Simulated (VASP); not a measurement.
# MnSb (F-43m) in VASP: further runs, part 2 of 2

VASP 6.6.1.

**3. Single point, r2SCAN+D3(BJ), collinear spin, ferromagnetic start**

Input file POSCAR:

```
MnSb
1.0
    0.0000000000      3.1002856324      3.1002856324
    3.1002856324      0.0000000000      3.1002856324
    3.1002856324      3.1002856324      0.0000000000
Mn Sb
1 1
Direct
    0.0000000000      0.0000000000      0.0000000000
    0.2500000000      0.2500000000      0.2500000000
```

Input file INCAR.step1:

```
SYSTEM = MnSb
ALGO = Normal
EDIFF = 1E-4
ENCUT = 520
GGA = PE
ISMEAR = 1
ISPIN = 2
LASPH = .TRUE.
LCHARG = .FALSE.
LMAXMIX = 4
LREAL = .FALSE.
LWAVE = .TRUE.
MAGMOM = 3.5 0
NBANDS = 20
NELM = 150
PREC = Accurate
SIGMA = 0.05
```

Input file INCAR.step2:

```
SYSTEM = MnSb
ALGO = Normal
EDIFF = 1E-6
ENCUT = 520
ISIF = 2
ISMEAR = 1
ISPIN = 2
ISTART = 1
IVDW = 12
LASPH = .TRUE.
LCHARG = .FALSE.
LMAXMIX = 4
LMIXTAU = .TRUE.
LORBIT = 11
LREAL = .FALSE.
LWAVE = .FALSE.
MAGMOM = 3.5 0
METAGGA = R2SCAN
NBANDS = 20
NELM = 150
PREC = Accurate
SIGMA = 0.05
VDW_A1 = 0.49484001
VDW_A2 = 5.73083694
VDW_S6 = 1.0
VDW_S8 = 0.78981345
```

Input file KPOINTS:

```
k-points
0
G
  10 10 10
  0 0 0
```

Potentials or basis: VASP PAW PBE potentials, release 64 (Mn_pv, Sb).

The run is started by

```bash
cat potpaw_PBE.64/Mn_pv/POTCAR potpaw_PBE.64/Sb/POTCAR > POTCAR
cp INCAR.step1 INCAR
mpirun -np 1 vasp_std > vasp.out
cp INCAR.step2 INCAR
mpirun -np 1 vasp_std > vasp.out
```

OUTCAR:

```text
SYSTEM = MnSb
   EDIFF = 1E-6
   ENCUT = 520
   ISIF = 2
   ISMEAR = 1
   ISPIN = 2
   ISTART = 1
   IVDW = 12
   LASPH = .TRUE.
   LORBIT = 11
   LREAL = .FALSE.
   METAGGA = R2SCAN
   NELM = 150
   PREC = Accurate
 IVDW          = 12

 ion  position               nearest neighbor table
   1  0.000  0.000  0.000-   2 2.68   2 2.68   2 2.68   2 2.68
   2  0.250  0.250  0.250-   1 2.68   1 2.68   1 2.68   1 2.68

  LATTYP: Found a face centered cubic cell.
 ALAT       =     6.2005712648

  Lattice vectors:

 A1 = (   0.0000000000,   3.1002856324,   3.1002856324)
 A2 = (   3.1002856324,   0.0000000000,   3.1002856324)
 A3 = (   3.1002856324,   3.1002856324,   0.0000000000)

Analysis of symmetry for initial positions (statically):
=====================================================================
 Subroutine PRICEL returns:
 Original cell was already a primitive cell.

 Routine SETGRP: Setting up the symmetry group for a
 face centered cubic supercell.

 Subroutine GETGRP returns: Found 24 space group operations
 (whereof 24 operations were pure point group operations)
 out of a pool of 48 trial point group operations.

The static configuration has the point symmetry T_d .

Analysis of symmetry for dynamics (positions and initial velocities):
=====================================================================
 Subroutine PRICEL returns:
 Original cell was already a primitive cell.

 Routine SETGRP: Setting up the symmetry group for a
 face centered cubic supercell.

 Subroutine GETGRP returns: Found 24 space group operations
 (whereof 24 operations were pure point group operations)
 out of a pool of 48 trial point group operations.

The dynamic configuration has the point symmetry T_d .

Analysis of structural, dynamic, and magnetic symmetry:
=====================================================================
 Subroutine PRICEL returns:
 Original cell was already a primitive cell.

 Routine SETGRP: Setting up the symmetry group for a
 face centered cubic supercell.

 Subroutine GETGRP returns: Found 24 space group operations
 (whereof 24 operations were pure point group operations)
 out of a pool of 48 trial point group operations.

The overall configuration has the point symmetry T_d .

 Subroutine INISYM returns: Found 24 space group operations
 (whereof 24 operations are pure point group operations),
 and found     1 'primitive' translations

----------------------------------------------------------------------------------------

                                     Primitive cell

  volume of cell :      59.5985

  direct lattice vectors                    reciprocal lattice vectors
     0.000000000  3.100285632  3.100285632    -0.161275463  0.161275463  0.161275463
     3.100285632  0.000000000  3.100285632     0.161275463 -0.161275463  0.161275463
     3.100285632  3.100285632  0.000000000     0.161275463  0.161275463 -0.161275463

  length of vectors
     4.384465989  4.384465989  4.384465989     0.279337295  0.279337295  0.279337295

  position of ions in fractional coordinates (direct lattice)
     0.000000000  0.000000000  0.000000000
     0.250000000  0.250000000  0.250000000

  ion indices of the primitive-cell ions
   primitive index   ion index
                 1           1
                 2           2

[... 66 lines left out ...]
   LNONCOLLINEAR =      F non collinear calculations
   LSORBIT =      F    spin-orbit coupling
   LASPH  =      T    aspherical Exc in radial PAW
   ENCUT  =  520.0 eV  38.22 Ry    6.18 a.u.   8.15  8.15  8.15*2*pi/ulx,y,z
   NELM   =    150;   NELMIN=  2; NELMDL=  0     # of ELM steps
   EDIFF  = 0.1E-05   stopping-criterion for ELM
   LREAL  =      F    real-space projection
   EDIFFG = 0.1E-04   stopping-criterion for IOM
   NSW    =      0    number of steps for IOM
   IBRION =     -1    ionic relax: 0-MD 1-quasi-New 2-CG
   NFREE  =      0    steps in history (QN), initial steepest desc. (CG)
   ISIF   =      2    stress and relaxation
   ISYM   =      2    0-nonsym 1-usesym 2-fastsym
   POTIM  = 0.5000    time-step for ionic-motion
   TEBEG  =    0.0;   TEEND  =   0.0 temperature during run
   PSTRESS=    0.0 pullay stress
   NELECT =      18.0000    total number of electrons
   NUPDOWN=      -1.0000    fix difference up-down
   EMIN   =  10.00;   EMAX   =-10.00  energy-range for DOS
   EFERMI =   0.00;   METHOD = LEGACY
   ISMEAR =     1;   SIGMA  =   0.05  broadening in eV -4-tet -1-fermi 0-gaus
   EFERMI_NEDOS =   21; number of points for ismear=-14 and -15
   IALGO  =     38    algorithm
   IMIX   =      4    mixing-type and parameters
     AMIX     =   0.40;   BMIX     =  1.00
     AMIX_MAG =   1.60;   BMIX_MAG =  1.00
  volume/ion in A,a.u.               =      29.80       201.10
  Fermi-wavevector in a.u.,A,eV,Ry     =   1.098383  2.075644 16.414696  1.206446
  Thomas-Fermi vector in A             =   2.234760
   LORBIT       =     11    0 simple, 1 ext, 2 COOP (PROOUT), +10 PAW based schemes
   METAGGA = R2SCAN    functional components
   LHFCALC =     F    Hartree Fock is set to
   AEXX    =    0.0000 exact exchange contribution
   IVDW    =    12    specifies the selected vdW correction
   LEPSILON=     F    determine dielectric tensor
   LRPA    =     F    only Hartree local field effects (RPA)
 spin polarized calculation
 Methfessel and Paxton  Order N= 1 SIGMA  =   0.05
  energy-cutoff  :      520.00
  volume of cell :       59.60
 maximum number of plane-waves:      1639
 NGX is ok and might be reduce to    36

 number of electron      18.0000012 magnetization       4.0000004

 Free energy of the ion-electron system (eV)
  ---------------------------------------------------
  ext. energy  EPLUGINS =         0.00000000
  ---------------------------------------------------
  free energy    TOTEN  =       -40.34598692 eV

  energy without entropy =      -40.34579719  energy(sigma->0) =      -40.34592367

 E-fermi :   3.9860     XC(G=0):  -9.4122

 val. band max:        3.9631368517   @ k =   0.5000   0.3000   0.1000
 cond. band min:       3.9888518564   @ k =   0.4000   0.2000   0.0000
 fundamental gap:      0.0257150047
 Fermi energy:         3.9860097660

 spin component 1

 k-point     1 :       0.0000    0.0000    0.0000
  band No.  band energies     occupation
      1     -48.8614      1.00000
      2     -48.8614      1.00000
      3     -48.8613      1.00000
      4      -6.0536      1.00000
      5       0.0264      1.00000
      6       0.0264      1.00000
[... 541 lines left out ...]
     19      17.2285      0.00000
     20      18.3265      0.00000

 [... further k-points ...]

 spin component 2

 k-point     1 :       0.0000    0.0000    0.0000
  band No.  band energies     occupation
      1     -43.1756      1.00000
      2     -43.1756      1.00000
      3     -43.1754      1.00000
      4      -6.3428      1.00000
      5       2.7733      1.00000
      6       2.7733      1.00000
[... 541 lines left out ...]
     19      17.9228      0.00000
     20      19.1254      0.00000

 [... further k-points ...]

------------------------ aborting loop because EDIFF is reached ----------------------------------------

 Edisp (eV)   -0.35263

 E8    (eV) :    -0.1292

  FORCE on cell =-STRESS in cart. coord.  units (eV):
  Direction    XX          YY          ZZ          XY          YZ          ZX
  --------------------------------------------------------------------------------------
  -------------------------------------------------------------------------------------
  Total      -0.32540    -0.32540    -0.32540    -0.00000     0.00000    -0.00000
  in kB      -8.74774    -8.74774    -8.74774    -0.00000     0.00000    -0.00000
  external pressure =       -8.75 kB  Pullay stress =        0.00 kB

 VOLUME and BASIS-vectors are now :
 -----------------------------------------------------------------------------
  energy-cutoff  :      520.00
  volume of cell :       59.60
      direct lattice vectors                 reciprocal lattice vectors
     0.000000000  3.100285632  3.100285632    -0.161275463  0.161275463  0.161275463
     3.100285632  0.000000000  3.100285632     0.161275463 -0.161275463  0.161275463
     3.100285632  3.100285632  0.000000000     0.161275463  0.161275463 -0.161275463

 POSITION                                       TOTAL-FORCE (eV/Angst)
 -----------------------------------------------------------------------------------
      0.00000      0.00000      0.00000        -0.000000     -0.000000     -0.000000
      1.55014      1.55014      1.55014         0.000000      0.000000      0.000000
 -----------------------------------------------------------------------------------
    total drift:                                0.000016      0.000016      0.000016

  FREE ENERGIE OF THE ION-ELECTRON SYSTEM (eV)
  ---------------------------------------------------
  free  energy   TOTEN  =       -40.6986215945 eV

  energy  without entropy=      -40.6984318656  energy(sigma->0) =      -40.69855835

 total charge

# of ion       s       p       d       tot
------------------------------------------
    1        0.338   6.196   4.875  11.409
    2        1.122   1.369   0.021   2.512
--------------------------------------------------
tot          1.460   7.565   4.896  13.921

 magnetization (x)

# of ion       s       p       d       tot
------------------------------------------
    1        0.067   0.034   4.023   4.124
    2       -0.007  -0.284   0.011  -0.281
--------------------------------------------------
tot          0.060  -0.250   4.034   3.844
```

Wall time 3.2 min (1 thread of Intel Xeon 6975P-C (Granite Rapids), shared host); peak memory 0.31 GiB.

What came out:

```
Free energy                                           : -40.6986 eV
Pressure                                              : -0.9 GPa
Band gap on the k mesh                                : zero (filled and empty bands overlap)
Net moment                                            : 4.00 μB per cell
Site moments                                          : Mn +4.12; Sb -0.28 μB
Valence electrons inside the program's atomic spheres : Mn 11.41; Sb 2.51
Dispersion energy per atom                            : -0.176 eV
```

Caveat: the PAW data sets were made with another functional, which shifts forces and pressure a little; spin-orbit coupling is left out, which moves the levels of the heavy elements; a cell with one magnetic atom can't hold antiferromagnetic order, which such compounds often take.

**4. Single point, r2SCAN, collinear spin, ferromagnetic start**

POSCAR is that of step 3.

Input file INCAR.step1:

```
PREC     = Accurate       # precision mode
ENCUT    = 520            # plane-wave cutoff, eV
ISMEAR   = 0              # smearing method
SIGMA    = 0.05           # smearing width, eV
LREAL    = F              # projectors in reciprocal space
LASPH    = T              # aspherical terms in the spheres
NELM     = 150            # most SCF steps
ISPIN    = 2              # spin polarisation
MAGMOM   = 3.5 0          # initial moments
LMAXMIX  = 4              # l up to which the mixer works
NBANDS   = 20             # bands
GGA      = PE             # functional
ALGO     = Normal         # electronic algorithm
EDIFF    = 1E-4           # SCF threshold, eV
LWAVE    = T              # write WAVECAR
LCHARG   = F              # write CHGCAR
```

Input file INCAR.step2:

```
PREC     = Accurate       # precision mode
ENCUT    = 520            # plane-wave cutoff, eV
EDIFF    = 1E-7           # SCF threshold, eV
ISMEAR   = 0              # smearing method
SIGMA    = 0.05           # smearing width, eV
LREAL    = F              # projectors in reciprocal space
LASPH    = T              # aspherical terms in the spheres
NELM     = 150            # most SCF steps
ALGO     = Normal         # electronic algorithm
ISIF     = 2              # what is computed and relaxed
LWAVE    = F              # write WAVECAR
LCHARG   = F              # write CHGCAR
ISPIN    = 2              # spin polarisation
MAGMOM   = 3.5 0          # initial moments
LORBIT   = 11             # projections on sites
LMAXMIX  = 4              # l up to which the mixer works
METAGGA  = R2SCAN         # meta-GGA
LMIXTAU  = T            
NBANDS   = 20             # bands
ISTART   = 1
```

Input file KPOINTS:

```
Automatic mesh
0
Gamma
  10 10 10
```

The run is started by

```bash
cat potpaw_PBE.64/Mn_pv/POTCAR potpaw_PBE.64/Sb/POTCAR > POTCAR
cp INCAR.step1 INCAR
mpirun -np 1 vasp_std > vasp.out
cp INCAR.step2 INCAR
mpirun -np 1 vasp_std > vasp.out
```

It took 3.8 min on 1 thread of Intel Xeon 6975P-C (Granite Rapids), shared host; peak memory 0.3 GiB.

Results (log left out):

| Quantity | Value |
| --- | --- |
| Free energy | -40.3466 eV |
| Pressure | 0.1 GPa |
| Band gap on the k mesh | zero (filled and empty bands overlap) |
| Net moment | 4.00 μB per cell |
| Site moments | Mn +4.12; Sb -0.28 μB |
| Valence electrons inside the program's atomic spheres | Mn 11.41; Sb 2.51 |

Levels at points of the mesh, in eV from the Fermi level:
Spin up:
| k point | band 9 | band 10 | band 11 | band 12 | band 13 | band 14 |
| --- | --- | --- | --- | --- | --- | --- |
| (0.00, 0.00, 0.00) | -3.46 | 2.44 | 2.44 | 2.44 | 3.63 | 5.52 |
| (0.50, 0.00, 0.00) | -3.39 | -3.08 | 1.06 | 1.06 | 3.89 | 6.16 |
| (0.50, 0.50, 0.00) | -3.14 | -2.74 | -0.76 | -0.76 | 3.27 | 4.00 |
Spin down:
| k point | band 4 | band 5 | band 6 | band 7 | band 8 | band 9 | band 10 | band 11 |
| --- | --- | --- | --- | --- | --- | --- | --- | --- |
| (0.00, 0.00, 0.00) | -10.33 | -1.22 | -1.22 | -1.22 | 1.77 | 1.77 | 4.39 | 4.39 |
| (0.50, 0.00, 0.00) | -9.31 | -3.78 | -1.17 | -1.17 | 1.53 | 1.78 | 1.78 | 3.02 |
| (0.50, 0.50, 0.00) | -8.94 | -3.64 | -1.45 | -1.45 | 0.84 | 1.60 | 1.94 | 1.94 |

Caveat: the PAW data sets were made with another functional, which shifts forces and pressure a little; spin-orbit coupling is left out, which moves the levels of the heavy elements; a cell with one magnetic atom can't hold antiferromagnetic order, which such compounds often take.

The gap in the log of VASP goes by the Fermi energy; the results here count the filled bands.